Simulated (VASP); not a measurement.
Bi:

```
Bi
1.0
     0.00000    2.51588    2.51588
     2.51588    0.00000    2.51588
     2.51588    2.51588    0.00000
Bi
1
Cartesian
  0.0000 0.0000 0.0000
```

This isn't the form of Bi at room conditions, which is rhombohedral.

```yaml
Program: VASP 6.6.1
Task: relaxation of cell and atoms
Functional: RPBE
Potentials_or_basis: VASP PAW PBE potentials, release 64 (Bi_d)
Cutoff: 500 eV
k_mesh: 11 × 11 × 11
Occupations: fermi-dirac, width 0.1 eV
Spin: no spin polarisation
```

At the start: pressure 1.4 GPa; volume 31.85 Å³/atom.

Question: Where does the relaxation end?

Answer: Over 3 steps the energy falls by 3.7 meV/atom and the volume is 32.74 Å³/atom (+2.8 %); space group Fm-3m (No. 225, to 0.1 Å) before and after.

Step by step:
```
step  energy change (eV)  largest force (eV/Å)  pressure (GPa)  volume (Å³)
   1              0.0000                0.0000            1.36        31.85
   2             -0.0031                0.0000           -0.51        33.11
   3             -0.0037                0.0000            0.00        32.74
```

Final structure:
```
Bi
1.0
     0.00000    2.53911    2.53911
     2.53911    0.00000    2.53911
     2.53911    2.53911    0.00000
Bi
1
Direct
  0.00000 0.00000 0.00000
```

Caveat: the PAW data sets were made with another functional, which shifts forces and pressure a little.

Run time: the RPBE cell relaxation behind this took 66 s of wall time on one MPI rank of Intel Xeon 8481C. Launch command: `mpirun -np 1 vasp_std > vasp.out`. The host was shared with other jobs.
